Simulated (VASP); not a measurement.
Set up this calculation in VASP 6.6.1, as the native input.

```
Task                   : single point
Functional             : PBEsol
Potentials or basis    : VASP PAW PBE potentials, release 64 (O_h, C_h)
Cutoff                 : 1000 eV
k mesh                 : 1 × 1 × 1
Occupations            : fermi-dirac, width 0.02 eV
Spin                   : no spin polarisation
Dipole correction      : no
Further INCAR settings : LREAL = Auto; ALGO = Normal; EDIFF = 1e-06; NBANDS = 54
```

The structure of CO lies in POSCAR:

```
CO
1.0
    7.7417530000      0.0000000000      0.0000000000
    0.0000000000      7.7417530000      0.0000000000
    0.0000000000      0.0000000000      7.7417530000
O C
8 8
Direct
    0.8006326216      0.3280652328      0.7416537314
   -0.0626731439      0.7947295658      0.2929439883
    0.4616525482      0.8048823051      0.5954852861
    0.0366583641      0.9146507257      0.8706426051
    0.4141180944      0.4319564316      0.7676426773
    0.8287528677      0.2380726949      0.2069040436
    0.3212450720      0.0626731439      0.1187069647
    0.4576870381      0.6306969494      0.1879160960
    0.9183837304      0.3653565284      0.8171663446
   -0.0591726447      0.7330251947      0.4260275418
    0.5480283342      0.9157615853      0.6297281766
    0.1139535193      0.9603509696      0.7484093073
    0.3217100830      0.4922011849      0.6798201906
    0.7188681943      0.3371846144      0.2361222323
    0.2469208201      0.1190298890      0.2293279054
    0.3466269203      0.6381758757      0.0980914788
```

These files were run (other wordings do the same):

INCAR

```
SYSTEM = CO
PREC     = Accurate       ! precision mode
ENCUT    = 1000           ! plane-wave cutoff, eV
EDIFF    = 1E-6           ! SCF threshold, eV
ISMEAR   = -1             ! smearing method
SIGMA    = 0.02           ! smearing width, eV
LREAL    = Auto         
LASPH    = .TRUE.         ! aspherical terms in the spheres
NELM     = 120            ! most SCF steps
ALGO     = Normal         ! electronic algorithm
ISIF     = 2              ! what is computed and relaxed
LWAVE    = .FALSE.        ! write WAVECAR
LCHARG   = .FALSE.        ! write CHGCAR
GGA      = PS             ! functional
NBANDS   = 54             ! bands
GGA_COMPAT= .FALSE.
```

KPOINTS

```
Automatic mesh
0
G
  1 1 1
  0 0 0
```

Potentials or basis: VASP PAW PBE potentials, release 64 (O_h, C_h).

The run is started by

```console
$ cat potpaw_PBE.64/O_h/POTCAR potpaw_PBE.64/C_h/POTCAR > POTCAR
$ mpirun -np 1 vasp_gam > vasp.out
```

Results of the run:

* Pressure: 1.0 GPa
* Largest force: 5.836 eV/Å

Caveat: the k points lie up to 0.81 Å⁻¹ apart, too coarse for converged energies, forces and pressures; the PAW data sets were made with another functional, which shifts forces and pressure a little.

It took 87 s on 1 thread of Intel(R) Xeon(R) Platinum 8559C (Emerald Rapids) (shared host), peak memory 0.89 GiB.
